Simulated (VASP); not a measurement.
# AgBr in VASP: single point with PBE

Aim: the single point of AgBr with PBE.

All numbers are computed with VASP 6.6.1; they aren't measurements. Logs are shortened: lines on timing, memory, paths and dates and some standing lists are left out, and cuts for length are marked.

## (1) The cell of the first run

The typed cell holds 4 atoms: a = 4.092 Å, b = 4.092 Å, c = 5.784 Å, α = 90.00°, β = 89.99°, γ = 90.00°.

## (2) Single point, PBE, non-collinear spin, zero start, spin-orbit coupling

The input, INCAR:

```
PREC = Accurate
ENCUT = 500
EDIFF = 1E-6
ISMEAR = -1
SIGMA = 0.02
LREAL = False
LASPH = True
NELM = 200
ALGO = Normal
ISIF = 2
LWAVE = False
LCHARG = False
LNONCOLLINEAR = True
MAGMOM = 0 0 0 0 0 0 0 0 0 0 0 0
LORBIT = 11
LSORBIT = True
GGA_COMPAT = False
LORBMOM = True
LMAXMIX = 4
GGA = PE
NBANDS = 50
```

The input, KPOINTS:

```
Automatic mesh
0
Gamma
  6 6 4
```

The input, POSCAR:

```
AgBr
1.0
    4.0921162106      0.0000000000      0.0414619171
    0.0000000000      4.0919047452      0.0000000000
   -0.0576709922      0.0000000000      5.7835259946
Ag Br
2 2
Direct
    0.7499714259      0.7500000000      0.7499778862
    0.2500285741      0.2500000000      0.2500221138
    0.2499845032      0.2500000000      0.7500035515
    0.7500154968      0.7500000000      0.2499964485
```

Potentials or basis: VASP PAW PBE potentials, release 64 (Ag, Br).

Started as:

```console
> cat potpaw_PBE.64/Ag/POTCAR potpaw_PBE.64/Br/POTCAR > POTCAR
> mpirun -np 1 vasp_ncl > vasp.out
```

OUTCAR:

```text
PREC = Accurate
   ENCUT = 500
   EDIFF = 1E-6
   ISMEAR = -1
   LREAL = False
   LASPH = True
   NELM = 200
   ISIF = 2
   LNONCOLLINEAR = True
   LORBIT = 11
   LSORBIT = True
   GGA = PE

 ion  position               nearest neighbor table
   1  0.750  0.750  0.750-   4 2.89   4 2.89   3 2.89   3 2.89   3 2.89   3 2.89
   2  0.250  0.250  0.250-   3 2.89   3 2.89   4 2.89   4 2.89   4 2.89   4 2.89
   3  0.250  0.250  0.750-   2 2.89   2 2.89   1 2.89   1 2.89   1 2.89   1 2.89
   4  0.750  0.750  0.250-   1 2.89   1 2.89   2 2.89   2 2.89   2 2.89   2 2.89

  LATTYP: Found a simple monoclinic cell.
 ALAT       =     4.0923262543
 B/A-ratio  =     0.9998970001
 C/A-ratio  =     1.4133314804
 COS(beta)  =    -0.0001605320

  Lattice vectors:

 A1 = (   4.0921162106,   0.0000000000,   0.0414619171)
 A2 = (   0.0000000000,  -4.0919047452,   0.0000000000)
 A3 = (   0.0576709922,   0.0000000000,  -5.7835259946)

Analysis of symmetry for initial positions (statically):
=====================================================================
 Subroutine PRICEL returns:
 Original cell was already a primitive cell.

 Routine SETGRP: Setting up the symmetry group for a
 simple monoclinic supercell.

 Subroutine GETGRP returns: Found  4 space group operations
 (whereof  2 operations were pure point group operations)
 out of a pool of  4 trial point group operations.

The static configuration has the point symmetry S_2 .
 The point group associated with its full space group is C_2h.

Analysis of symmetry for dynamics (positions and initial velocities):
=====================================================================
 Subroutine PRICEL returns:
 Original cell was already a primitive cell.

 Routine SETGRP: Setting up the symmetry group for a
 simple monoclinic supercell.

 Subroutine GETGRP returns: Found  4 space group operations
 (whereof  2 operations were pure point group operations)
 out of a pool of  4 trial point group operations.

The dynamic configuration has the point symmetry S_2 .
 The point group associated with its full space group is C_2h.

Analysis of structural, dynamic, and magnetic symmetry:
=====================================================================
 Subroutine PRICEL returns:
 Original cell was already a primitive cell.

 Routine SETGRP: Setting up the symmetry group for a
 simple monoclinic supercell.

 Subroutine GETGRP returns: Found  4 space group operations
 (whereof  2 operations were pure point group operations)
 out of a pool of  4 trial point group operations.

The overall configuration has the point symmetry S_2 .
 The point group associated with its full space group is C_2h.

 Subroutine INISYM returns: Found  4 space group operations
 (whereof  2 operations are pure point group operations),
 and found     1 'primitive' translations

----------------------------------------------------------------------------------------

                                     Primitive cell

  volume of cell :      96.8523

  direct lattice vectors                    reciprocal lattice vectors
     4.092116211  0.000000000  0.041461917     0.244347649  0.000000000  0.002436536
     0.000000000  4.091904745  0.000000000     0.000000000  0.244384966  0.000000000
    -0.057670992  0.000000000  5.783525995    -0.001751721  0.000000000  0.172887435

  length of vectors
     4.092326254  4.091904745  5.783813523     0.244359797  0.244384966  0.172896309

  position of ions in fractional coordinates (direct lattice)
     0.749971426  0.750000000  0.749977886
     0.250028574  0.250000000  0.250022114
     0.249984503  0.250000000  0.750003552
     0.750015497  0.750000000  0.249996448

  ion indices of the primitive-cell ions
   primitive index   ion index
                 1           1
                 2           2
                 3           3
                 4           4

----------------------------------------------------------------------------------------

[... 118 lines left out ...]
  free energy    TOTEN  =       -10.08659615 eV

  energy without entropy =      -10.08659615  energy(sigma->0) =      -10.08659615

 E-fermi :   3.7263     XC(G=0):  -9.7403

 val. band max:        3.4158565861   @ k =   0.5000   0.0000   0.5000
 cond. band min:       4.0086888780   @ k =   0.0000   0.0000   0.0000
 fundamental gap:      0.5928322919
 Fermi energy:         3.7262514954

 k-point     1 :       0.0000    0.0000    0.0000
  band No.  band energies     occupation
      1     -11.5976      1.00000
      2     -11.5976      1.00000
      3     -11.1496      1.00000
      4     -11.1496      1.00000
      5      -0.8006      1.00000
      6      -0.8006      1.00000
[... 1213 lines left out ...]
     47      11.1581      0.00000
     48      11.1581      0.00000

 [... further k-points ...]

 [bands above 48 left out]

------------------------ aborting loop because EDIFF is reached ----------------------------------------

  FORCE on cell =-STRESS in cart. coord.  units (eV):
  Direction    XX          YY          ZZ          XY          YZ          ZX
  --------------------------------------------------------------------------------------
  -------------------------------------------------------------------------------------
  Total        0.6896065      0.6904801      0.6881368      0.0000000      0.0000000     -0.0006708
  in kB       11.4077999     11.4222505     11.3834867      0.0000000      0.0000000     -0.0110962
  external PRESSURE =      11.4045124 kB  Pullay stress =       0.0000000 kB

 VOLUME and BASIS-vectors are now :
 -----------------------------------------------------------------------------
  energy-cutoff  :      500.00
  volume of cell :       96.85
      direct lattice vectors                 reciprocal lattice vectors
     4.092116211  0.000000000  0.041461917     0.244347649  0.000000000  0.002436536
     0.000000000  4.091904745  0.000000000     0.000000000  0.244384966  0.000000000
    -0.057670992  0.000000000  5.783525995    -0.001751721  0.000000000  0.172887435

 POSITION                                       TOTAL-FORCE (eV/Angst)
 -----------------------------------------------------------------------------------
      3.02572      3.06893      4.36861         0.000064      0.000000      0.000187
      1.00873      1.02298      1.45638        -0.000064      0.000000     -0.000187
      0.97971      1.02298      4.34803        -0.000017      0.000000      0.000136
      3.05473      3.06893      1.47696         0.000017     -0.000000     -0.000136
 -----------------------------------------------------------------------------------
    total drift:                                0.000000      0.000000     -0.000000

  FREE ENERGIE OF THE ION-ELECTRON SYSTEM (eV)
  ---------------------------------------------------
  free  energy   TOTEN  =       -10.0865961533 eV

  energy  without entropy=      -10.0865961468  energy(sigma->0) =      -10.08659615

 orbital moment (x)

 # of ion     p       d       tot
 ----------------------------------------
  1        -0.000  -0.000  -0.000
  2        -0.000  -0.000  -0.000
  3         0.000  -0.000  -0.000
  4         0.000  -0.000  -0.000
 ----------------------------------------
           -0.000  -0.000  -0.000

 orbital moment (y)

 # of ion     p       d       tot
 ----------------------------------------
  1         0.000  -0.000   0.000
  2         0.000  -0.000   0.000
  3         0.000   0.000   0.000
  4         0.000   0.000   0.000
 ----------------------------------------
            0.000  -0.000   0.000

 orbital moment (z)

 # of ion     p       d       tot
 ----------------------------------------
  1        -0.000   0.000  -0.000
  2        -0.000   0.000  -0.000
  3         0.000   0.000   0.000
  4         0.000   0.000   0.000
 ----------------------------------------
            0.000   0.000   0.000

 Spin-Orbit-Coupling matrix elements

 Ion:    1  E_soc:     -0.0391739
 l=   1
     0.0000000    -0.0010316    -0.0010292
    -0.0010316     0.0000000    -0.0010316
    -0.0010292    -0.0010316     0.0000000
 l=   2
     0.0000000    -0.0010982     0.0000000    -0.0010982    -0.0043924
    -0.0010982     0.0000000    -0.0032955    -0.0011048    -0.0011050
     0.0000000    -0.0032955     0.0000000    -0.0032955     0.0000000
    -0.0010982    -0.0011048    -0.0032955     0.0000000    -0.0011050
    -0.0043924    -0.0011050     0.0000000    -0.0011050     0.0000000
 l=   3
     0.0000000     0.0000000     0.0000000     0.0000000     0.0000000     0.0000000     0.0000000
     0.0000000     0.0000000     0.0000000     0.0000000     0.0000000     0.0000000     0.0000000
     0.0000000     0.0000000     0.0000000     0.0000000     0.0000000     0.0000000     0.0000000
     0.0000000     0.0000000     0.0000000     0.0000000     0.0000000     0.0000000     0.0000000
[... 49 lines left out ...]
 l=   2
     0.0000000    -0.0000031     0.0000000    -0.0000031    -0.0000125
    -0.0000031     0.0000000    -0.0000094     0.0000003     0.0000003
     0.0000000    -0.0000094     0.0000000    -0.0000094     0.0000000
    -0.0000031     0.0000003    -0.0000094     0.0000000     0.0000003
    -0.0000125     0.0000003     0.0000000     0.0000003     0.0000000
 l=   3
     0.0000000     0.0000000     0.0000000     0.0000000     0.0000000     0.0000000     0.0000000
     0.0000000     0.0000000     0.0000000     0.0000000     0.0000000     0.0000000     0.0000000
     0.0000000     0.0000000     0.0000000     0.0000000     0.0000000     0.0000000     0.0000000
     0.0000000     0.0000000     0.0000000     0.0000000     0.0000000     0.0000000     0.0000000
     0.0000000     0.0000000     0.0000000     0.0000000     0.0000000     0.0000000     0.0000000
     0.0000000     0.0000000     0.0000000     0.0000000     0.0000000     0.0000000     0.0000000
     0.0000000     0.0000000     0.0000000     0.0000000     0.0000000     0.0000000     0.0000000

 total charge

# of ion       s       p       d       tot
------------------------------------------
    1        0.221   0.145   9.351   9.717
    2        0.221   0.145   9.351   9.717
    3        1.616   3.193   0.025   4.834
    4        1.616   3.193   0.025   4.834
--------------------------------------------------
tot          3.674   6.676  18.752  29.103

 magnetization (x)

# of ion       s       p       d       tot
------------------------------------------
    1        0.000   0.000   0.000   0.000
    2        0.000   0.000   0.000   0.000
    3        0.000   0.000   0.000   0.000
    4        0.000   0.000   0.000   0.000
--------------------------------------------------
tot          0.000   0.000   0.000   0.000

 magnetization (y)

# of ion       s       p       d       tot
------------------------------------------
    1        0.000   0.000   0.000   0.000
    2        0.000   0.000   0.000   0.000
    3        0.000   0.000  -0.000   0.000
    4        0.000   0.000  -0.000   0.000
--------------------------------------------------
tot          0.000   0.000   0.000   0.000

 magnetization (z)

# of ion       s       p       d       tot
------------------------------------------
    1        0.000   0.000   0.000   0.000
    2        0.000   0.000   0.000   0.000
    3        0.000   0.000   0.000   0.000
    4        0.000   0.000   0.000   0.000
--------------------------------------------------
tot          0.000   0.000   0.000   0.000
```

It took 8 min on 1 thread of Oxide Virtual Turin-like, shared host; peak memory 0.52 GiB.

What came out:

```
Free energy                                           : -10.0866 eV
Pressure                                              : 1.1 GPa
Net moment                                            : 0.00 μB per cell
Valence electrons inside the program's atomic spheres : Ag 9.72; Br 4.83
```

Moments on the atoms (μB; x, y, z):
```
Ag  0.00 0.00 0.00
Ag  0.00 0.00 0.00
Br  0.00 0.00 0.00
Br  0.00 0.00 0.00
```
